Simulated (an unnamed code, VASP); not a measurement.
# One calculation of GaP, two programs

Contents of POSCAR:

```
GaP
1.0
    0.0000000000      2.7933812500      2.5889875000
    2.7933812500      0.0000000000      2.5889875000
    2.7933812500      2.7933812500      0.0000000000
Ga P
1 1
Direct
    0.0000000000      0.0000000000      0.0000000000
    0.7500000000      0.7500000000      0.7500000000
```

The input INCAR.step1:

```
SYSTEM = GaP
  ALGO = Normal
  EDIFF = 1E-4
  ENCUT = 520
  GGA = PE
  ISMEAR = 0
  LASPH = .True.
  LCHARG = .False.
  LREAL = .False.
  LWAVE = .True.
  NBANDS = 16
  NELM = 100
  PREC = Accurate
  SIGMA = 0.05
```

Contents of INCAR.step2:

```
SYSTEM = GaP
  ALGO = Normal
  EDIFF = 1E-6
  ENCUT = 520
  ISIF = 2
  ISMEAR = 0
  ISTART = 1
  LASPH = .True.
  LCHARG = .False.
  LMIXTAU = .True.
  LREAL = .False.
  LWAVE = .False.
  METAGGA = R2SCAN
  NBANDS = 16
  NELM = 100
  PREC = Accurate
  SIGMA = 0.05
```

KPOINTS

```
k-points
0
Gamma
  8 8 8
  0 0 0
```

Input for the unnamed code:

```yaml
crystal:
  lattice:
    - [0.0, 2.79338125, 2.5889875]
    - [2.79338125, 0.0, 2.5889875]
    - [2.79338125, 2.79338125, 0.0]
  atoms:
    - { symbol: Ga, position: [0.0, 0.0, 0.0] }
    - { symbol: P, position: [0.75, 0.75, 0.75] }
basis:
  ecutwfc: 500
kpoints:
  mp_grid: { grid: [8, 8, 8] }
hamiltonian:
  xc: r2scan
scf:
  occupations: { method: gaussian, width: 0.05 }
output:
  forces: true
  stress: true
  eigenvalues: true
```

Change from the starting cell: strain +0.025 along x and y, -0.050 along z, atoms carried along.

Alike in both runs: task single point; functional r2SCAN; k mesh 8 × 8 × 8; occupations gaussian, width 0.05 eV; no spin polarisation.

|  | VASP | unnamed code |
| --- | --- | --- |
| version | VASP 6.6.1 | unnamed code |
| potentials or method | VASP PAW PBE potentials, release 64 (Ga_d, P) | scalar-relativistic, plane waves, PAW |
| plane-wave cutoff (eV) | 520 | 500 |
| valence electrons in the cell | 18 | 18 |

VASP gave:

* gap on the k mesh at the Fermi level (eV): 1.16
* least direct gap on the mesh (eV): 2.05
* pressure (GPa): 0.0
* traceless stress, the component that is largest in VASP (GPa): 3.60

Question: Estimate the unnamed code's values.

Answer: gap on the k mesh at the Fermi level (eV): 1.15; least direct gap on the mesh (eV): 2.08; pressure (GPa): 0.1; traceless stress, the component that is largest in VASP (GPa): 3.60.

VASP's potentials were made for PBE, not for r2SCAN. With one functional, cell and mesh, what is left measures potentials, basis and numerics.

How long it took:

- unnamed code: 4.2 s of wall time on 2 threads of an Arm Neoverse V1, started by `dft run input.yaml --threads 2 --pin off --max-ram 5120MiB --backend cpu --events-out ev --progress --plain --runs-dir out`.

Each run was timed once on a host shared with other jobs, which can slow it. A run may also have computed things that aren't shown. The unnamed code was a development build. These times show the scale of the cost.
